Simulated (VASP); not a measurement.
# PdPtSe2 (P3m1) in VASP: notebook, part 2 of 2

VASP 6.6.1. Earlier steps stand in the parts before.

## Step 3: Relaxation of cell and atoms, PBE

This run uses another cell than the first one, of 22.48 Å³/atom.

Contents of INCAR:

```
SYSTEM = PdPtSe2
  ALGO = Normal
  EDIFF = 1E-7
  EDIFFG = -0.08
  ENCUT = 500
  GGA = PE
  GGA_COMPAT = .FALSE.
  IBRION = 2
  ISIF = 3
  ISMEAR = 0
  LASPH = .TRUE.
  LCHARG = .FALSE.
  LREAL = .FALSE.
  LWAVE = .FALSE.
  NELM = 120
  NELMIN = 4
  NSW = 36
  PREC = Accurate
  SIGMA = 0.15
```

Contents of KPOINTS:

```
k-points
0
G
  4 4 3
  0 0 0
```

Contents of POSCAR:

```
PdPtSe2
1.0
    4.2332604700      0.0000000000      0.0000000000
   -2.1166302400      3.6661111100      0.0000000000
    0.0000000000      0.0000000000      5.7936218300
Pd Pt Se
1 1 2
Direct
    0.6666666700      0.3333333300      0.9397909400
    0.6666666700      0.3333333300      0.5496351100
    0.3333333300      0.6666666700      0.3342399300
    0.0000000000      0.0000000000      0.5898582600
```

Potentials or basis: VASP PAW PBE potentials, release 64 (Pd, Pt, Se).

Run with:

```
> cat potpaw_PBE.64/Pd/POTCAR potpaw_PBE.64/Pt/POTCAR potpaw_PBE.64/Se/POTCAR > POTCAR
> mpirun -np 1 vasp_std > vasp.out
```

OUTCAR:

```text
SYSTEM = PdPtSe2
   EDIFF = 1E-7
   EDIFFG = -0.08
   ENCUT = 500
   GGA = PE
   IBRION = 2
   ISIF = 3
   ISMEAR = 0
   LASPH = .TRUE.
   LREAL = .FALSE.
   NELM = 120
   NELMIN = 4
   NSW = 36
   PREC = Accurate

 ion  position               nearest neighbor table
   1  0.667  0.333  0.940-   2 2.26
   2  0.667  0.333  0.550-   1 2.26   4 2.46   4 2.46   4 2.46   3 2.74   3 2.74   3 2.74
   3  0.333  0.667  0.334-   2 2.74   2 2.74   2 2.74
   4  0.000  0.000  0.590-   2 2.46   2 2.46   2 2.46

  LATTYP: Found a hexagonal cell.
 ALAT       =     4.2332604700
 C/A-ratio  =     1.3685956418

  Lattice vectors:

 A1 = (   4.2332604700,   0.0000000000,   0.0000000000)
 A2 = (  -2.1166302400,   3.6661111100,   0.0000000000)
 A3 = (   0.0000000000,   0.0000000000,   5.7936218300)

Analysis of symmetry for initial positions (statically):
=====================================================================
 Subroutine PRICEL returns:
 Original cell was already a primitive cell.

 Routine SETGRP: Setting up the symmetry group for a
 hexagonal supercell.

 Subroutine GETGRP returns: Found  6 space group operations
 (whereof  6 operations were pure point group operations)
 out of a pool of 24 trial point group operations.

The static configuration has the point symmetry C_3v.

Analysis of symmetry for dynamics (positions and initial velocities):
=====================================================================
 Subroutine PRICEL returns:
 Original cell was already a primitive cell.

 Routine SETGRP: Setting up the symmetry group for a
 hexagonal supercell.

 Subroutine GETGRP returns: Found  6 space group operations
 (whereof  6 operations were pure point group operations)
 out of a pool of 24 trial point group operations.

The dynamic configuration has the point symmetry C_3v.

 Subroutine INISYM returns: Found  6 space group operations
 (whereof  6 operations are pure point group operations),
 and found     1 'primitive' translations
[... 121 lines left out ...]
   NGX = 15   NGY = 15   NGZ = 21

--------------------------------------- Ionic step        1  -------------------------------------------

 number of electron      32.0000002 magnetization

 Free energy of the ion-electron system (eV)
  ---------------------------------------------------
  ext. energy  EPLUGINS =         0.00000000
  ---------------------------------------------------
  free energy    TOTEN  =       -15.62457324 eV

  energy without entropy =      -15.59516915  energy(sigma->0) =      -15.60987120

------------------------ aborting loop because EDIFF is reached ----------------------------------------

  FORCE on cell =-STRESS in cart. coord.  units (eV):
  Direction    XX          YY          ZZ          XY          YZ          ZX
  --------------------------------------------------------------------------------------
  -------------------------------------------------------------------------------------
  Total        2.3900043      2.3900043     11.0559011     -0.0000000     -0.0000000     -0.0000000
  in kB       42.5871423     42.5871424    197.0035118     -0.0000001     -0.0000000     -0.0000000
  external PRESSURE =      94.0592655 kB  Pullay stress =       0.0000000 kB
[... 63 lines left out ...]
--------------------------------------- Ionic step        3  -------------------------------------------

 number of electron      31.9999998 magnetization

 E-fermi :   4.0167     XC(G=0):  -9.6484

 val. band max:        3.8305438746   @ k =   0.2500   0.2500   0.0000
 cond. band min:       4.1910783356   @ k =   0.2500   0.2500   0.0000
 fundamental gap:      0.3605344610
 Fermi energy:         4.0166634377

 k-point     1 :       0.0000    0.0000    0.0000
  band No.  band energies     occupation
      1     -10.9870      2.00000
      2      -8.2701      2.00000
      3      -2.1570      2.00000
      4      -2.1570      2.00000
      5      -0.7457      2.00000
      6       0.7691      2.00000
[... 227 lines left out ...]
  FREE ENERGIE OF THE ION-ELECTRON SYSTEM (eV)
  ---------------------------------------------------
  free  energy   TOTEN  =       -17.0069392247 eV

  energy  without entropy=      -16.9996907370  energy(sigma->0) =      -17.00331498

[... ionic steps 4 to 15 ...]

--------------------------------------- Ionic step       16  -------------------------------------------

 number of electron      32.0000000 magnetization

------------------------ aborting loop because EDIFF is reached ----------------------------------------
[... 71 lines left out ...]
--------------------------------------- Ionic step       18  -------------------------------------------

 number of electron      32.0000000 magnetization

 Free energy of the ion-electron system (eV)
  ---------------------------------------------------
  ext. energy  EPLUGINS =         0.00000000
  ---------------------------------------------------
  free energy    TOTEN  =       -19.06855959 eV

  energy without entropy =      -19.03540851  energy(sigma->0) =      -19.05198405

 E-fermi :   6.9356     XC(G=0): -11.1460

 val. band max:        6.8654992978   @ k =   0.2500   0.0000   0.0000
 cond. band min:       6.9859142436   @ k =   0.2500   0.2500   0.0000
 fundamental gap:      0.1204149458
 Fermi energy:         6.9355884856

 k-point     1 :       0.0000    0.0000    0.0000
  band No.  band energies     occupation
      1      -8.0017      2.00000
      2      -6.2238      2.00000
      3       0.1755      2.00000
      4       1.1552      2.00000
      5       1.1552      2.00000
      6       2.4700      2.00000
[... 227 lines left out ...]
  FREE ENERGIE OF THE ION-ELECTRON SYSTEM (eV)
  ---------------------------------------------------
  free  energy   TOTEN  =       -19.0685595929 eV

  energy  without entropy=      -19.0354085129  energy(sigma->0) =      -19.05198405

 reached required accuracy - stopping structural energy minimisation
```

OSZICAR:

```text
N       E                     dE             d eps       ncg     rms          rms(c)
DAV:   1     0.183422540854E+03    0.18342E+03   -0.14769E+04   360   0.140E+03
DAV:   2    -0.603215324274E+01   -0.18945E+03   -0.18001E+03   440   0.271E+02
DAV:   3    -0.163345025556E+02   -0.10302E+02   -0.99912E+01   444   0.608E+01
[... 216 lines left out ...]
DAV:   4    -0.190685663639E+02    0.24480E-04   -0.52326E-05   384   0.104E-01    0.195E-02
DAV:   5    -0.190685602322E+02    0.61316E-05   -0.25535E-05   384   0.323E-02    0.838E-03
DAV:   6    -0.190685599555E+02    0.27673E-06   -0.66986E-07   392   0.612E-03    0.493E-03
DAV:   7    -0.190685596233E+02    0.33225E-06   -0.21253E-07   220   0.381E-03    0.560E-04
DAV:   8    -0.190685595929E+02    0.30322E-07   -0.17768E-08   180   0.984E-04
  18 F= -.19068560E+02 E0= -.19051984E+02  d E =-.176824E-02
```

CONTCAR:

```text
PdPtSe2
   1.00000000000000
     3.9388414968091499    0.0000000005164829   -0.0000000000000000
    -1.9694207526095431    3.4111367990697592   -0.0000000000000000
    -0.0000000000000000   -0.0000000000000000    5.6829236330511952
  Pd              Pt              Se
     1     1     2
Direct
     0.6666666699999979    0.3333333300000021    0.9792119941558326
     0.6666666699999979    0.3333333300000021    0.4792117851712854
     0.3333333300000021    0.6666666699999979    0.2458746789483507
     0.0000000000000000    0.0000000000000000    0.7092257817245325

  0.00000000E+00  0.00000000E+00  0.00000000E+00
  0.00000000E+00  0.00000000E+00  0.00000000E+00
  0.00000000E+00  0.00000000E+00  0.00000000E+00
  0.00000000E+00  0.00000000E+00  0.00000000E+00
```

It took 5.6 min on 1 thread of Intel Xeon 8481C, shared host; peak memory 0.23 GiB.

Results:

| Item | Value |
| --- | --- |
| Free energy | -19.0686 eV |
| Relaxed volume | 19.09 Å³/atom |
| Relaxed cell | a = 3.939 Å, b = 3.939 Å, c = 5.683 Å, α = 90.00°, β = 90.00°, γ = 120.00° |
| Space group after relaxing (to 0.1 Å) | P-3m1 (No. 164) |
| Energy gained by relaxing | 861.0 meV/atom |
| Ionic steps | 18 |
| Pressure after relaxing | -0.3 GPa |
| Largest force after relaxing | 0.069 eV/Å |
| Band gap on the k mesh | zero (bands 16 and 17 overlap by 0.18 eV) |

Forces on the atoms (eV/Å):
```
Pd   0.000  0.000 -0.010
Pt   0.000  0.000 -0.050
Se   0.000  0.000  0.069
Se   0.000  0.000 -0.009
```

Step by step:
```tsv
step	energy change (eV)	largest force (eV/Å)	pressure (GPa)	volume (Å³)
1	0.0000	6.8726	9.41	89.91
2	-1.1993	1.0330	-10.78	107.86
3	-1.3824	2.0662	-6.97	99.89
4	-2.1810	2.5107	-2.16	88.86
5	-2.4918	2.9725	9.81	77.56
6	-2.7670	2.4899	9.20	76.27
7	-2.8914	2.7353	10.19	74.25
8	-3.1982	1.7391	1.57	77.80
9	-3.2591	1.2016	-3.21	80.44
10	-3.3232	0.9251	-2.40	79.38
11	-3.4156	0.4200	0.99	76.24
12	-3.4159	0.4385	1.28	76.03
13	-3.4279	0.3330	0.15	76.54
14	-3.4312	0.2645	-0.83	77.01
15	-3.4385	0.2294	-0.35	76.57
16	-3.4422	0.1914	0.34	75.99
17	-3.4439	0.0805	-0.15	76.28
18	-3.4440	0.0686	-0.29	76.36
```

Final structure:
```yaml
crystal:
  lattice:
    - [3.93884, 0.00000, 0.00000]
    - [-1.96942, 3.41114, 0.00000]
    - [0.00000, 0.00000, 5.68292]
  atoms:
    - { symbol: Pd, position: [0.66667, 0.33333, 0.97921] }
    - { symbol: Pt, position: [0.66667, 0.33333, 0.47921] }
    - { symbol: Se, position: [0.33333, 0.66667, 0.24587] }
    - { symbol: Se, position: [0.00000, 0.00000, 0.70923] }
```

Caveat: the k points lie up to 0.46 Å⁻¹ apart in the final cell; the volume moved by over 15 % at a fixed basis, so the end points are rough; spin-orbit coupling is left out, which moves the levels of the heavy elements; the relaxation stopped at a loose force limit of 0.08 eV/Å, so its end isn't a converged minimum.

The gap in the log of VASP goes by the Fermi energy; the results here count the filled bands.